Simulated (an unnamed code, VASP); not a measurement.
# One calculation of Re2Te, two programs

INCAR

```
PREC = Accurate ; ENCUT = 600
EDIFF = 1E-6 ; ISMEAR = 0
SIGMA = 0.1 ; LREAL = F
LASPH = T ; NELM = 120
ALGO = Normal ; ISIF = 2
LWAVE = F ; LCHARG = F
GGA = PE ; NBANDS = 29
GGA_COMPAT = F
```

File KPOINTS:

```
Automatic mesh
0
Gamma
  4 4 6
```

File POSCAR:

```
Re2Te
1.0
    4.9456987027      0.0000000000      0.0000000000
    0.0000000000      6.0361870995      0.0000000000
    0.0000000000      0.0000000000      3.7681937828
Re Te
4 2
Direct
    0.2004000000      0.3787000000      0.0000000000
    0.7996000000      0.6213000000      0.0000000000
    0.7004000000      0.1213000000      0.5000000000
    0.2996000000      0.8787000000      0.5000000000
    0.0000000000      0.0000000000      0.0000000000
    0.5000000000      0.5000000000      0.5000000000
```

Input for the unnamed code:

```yaml
crystal:
  lattice:
    - [4.9456987027, 0.0, 0.0]
    - [0.0, 6.0361870995, 0.0]
    - [0.0, 0.0, 3.7681937828]
  atoms:
    - { symbol: Re, position: [0.2004, 0.3787, 0.0] }
    - { symbol: Re, position: [0.7996, 0.6213, 0.0] }
    - { symbol: Re, position: [0.7004, 0.1213, 0.5] }
    - { symbol: Re, position: [0.2996, 0.8787, 0.5] }
    - { symbol: Te, position: [0.0, 0.0, 0.0] }
    - { symbol: Te, position: [0.5, 0.5, 0.5] }
basis:
  ecutwfc: 420
kpoints:
  mp_grid: { grid: [4, 4, 6] }
hamiltonian:
  xc: pbe
scf:
  occupations: { method: gaussian, width: 0.1 }
  lower_state_search: "off"
output:
  forces: true
  stress: true
  eigenvalues: true
```

Alike in both runs: task single point; functional PBE; k mesh 4 × 4 × 6; occupations gaussian, width 0.1 eV; no spin polarisation.

```csv
,VASP,unnamed code
version,VASP 6.6.1,unnamed code
potentials or method,"VASP PAW PBE potentials, release 64 (Re, Te)","scalar-relativistic, plane waves, PAW"
plane-wave cutoff (eV),600,420
valence electrons in the cell,40,92
```

The unnamed code gave:

```
gap on the k mesh at the Fermi level (eV)                     : none
pressure (GPa)                                                : 23.5
traceless stress, the component that is largest in VASP (GPa) : -13.12
rms of the force components (eV/Å)                            : 0.969
```

**Question.** Which values does VASP return?

**Answer.** gap on the k mesh at the Fermi level (eV): none; pressure (GPa): 23.6; traceless stress, the component that is largest in VASP (GPa): -13.53; rms of the force components (eV/Å): 1.035.

Atom by atom the forces differ by 0.068 eV/Å (rms over components). A gap of «none» marks a metal or a gap that the smearing closes. With one functional, cell and mesh, what is left measures potentials, basis and numerics. VASP's potentials hold 40 valence electrons a cell and the unnamed code's 92, so a difference there can come from the potentials and not from the codes.

Spin-orbit coupling is off throughout.

Run times:

- unnamed code: 5.6 s of wall time on 1 thread of an Intel Xeon 6975P-C (Granite Rapids), started by `dft run input.yaml --threads 1 --pin off --max-ram 2560MiB --backend cpu --events-out ev --progress --plain --runs-dir out`.

Each time is that of a single run on a host shared with other jobs, which can slow it. A run may also have computed things that aren't shown. The unnamed code was a development build. These times show the scale of the cost.
